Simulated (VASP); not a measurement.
CsPbCl3:

```
Cs Pb Cl
1.0
     5.73317    0.00000    0.00000
     0.00000    5.73317    0.00000
     0.00000    0.00000    5.73317
Cs Pb Cl
1 1 3
Cartesian
  0.0000 0.0000 0.0000
  2.8666 2.8666 2.8666
  2.8666 2.8666 0.0000
  2.8666 0.0000 2.8666
  0.0000 2.8666 2.8666
```

```yaml
Program: VASP 6.6.1
Task: relaxation of cell and atoms
Functional: r2SCAN
Potentials_or_basis: VASP PAW PBE potentials, release 64 (Cs_sv, Pb_d, Cl)
Cutoff: 600 eV
k_mesh: 4 × 4 × 4
Occupations: fermi-dirac, width 0.02 eV
Spin: no spin polarisation
```

At the start: pressure -0.7 GPa; volume 37.69 Å³/atom.

**Question.** Where does the relaxation end?

**Answer.** Over 3 steps the energy falls by 2.3 meV/atom and the volume is 36.64 Å³/atom (-2.8 %); space group Pm-3m (No. 221, to 0.1 Å) before and after.

Step by step:
| step | energy change (eV) | largest force (eV/Å) | pressure (GPa) | volume (Å³) |
| --- | --- | --- | --- | --- |
| 1 | 0.0000 | 0.0000 | -0.67 | 188.45 |
| 2 | -0.0109 | 0.0000 | -0.14 | 184.18 |
| 3 | -0.0114 | 0.0000 | -0.01 | 183.19 |

Final structure:
```
CELL_PARAMETERS angstrom
5.67932 0.00000 0.00000
0.00000 5.67932 0.00000
0.00000 0.00000 5.67932
ATOMIC_POSITIONS crystal
Cs 0.00000 0.00000 0.00000
Pb 0.50000 0.50000 0.50000
Cl 0.50000 0.50000 0.00000
Cl 0.50000 0.00000 0.50000
Cl 0.00000 0.50000 0.50000
```

Caveat: the PAW data sets were made with another functional, which shifts forces and pressure a little.

Run time: the r2SCAN cell relaxation behind this (5 atoms in its input) took 7.9 min of wall time on one MPI rank of Intel Xeon Platinum 8488C (Sapphire Rapids). The command was `mpirun -np 1 vasp_std > vasp.out`. The host was shared with other jobs, which can slow a run.
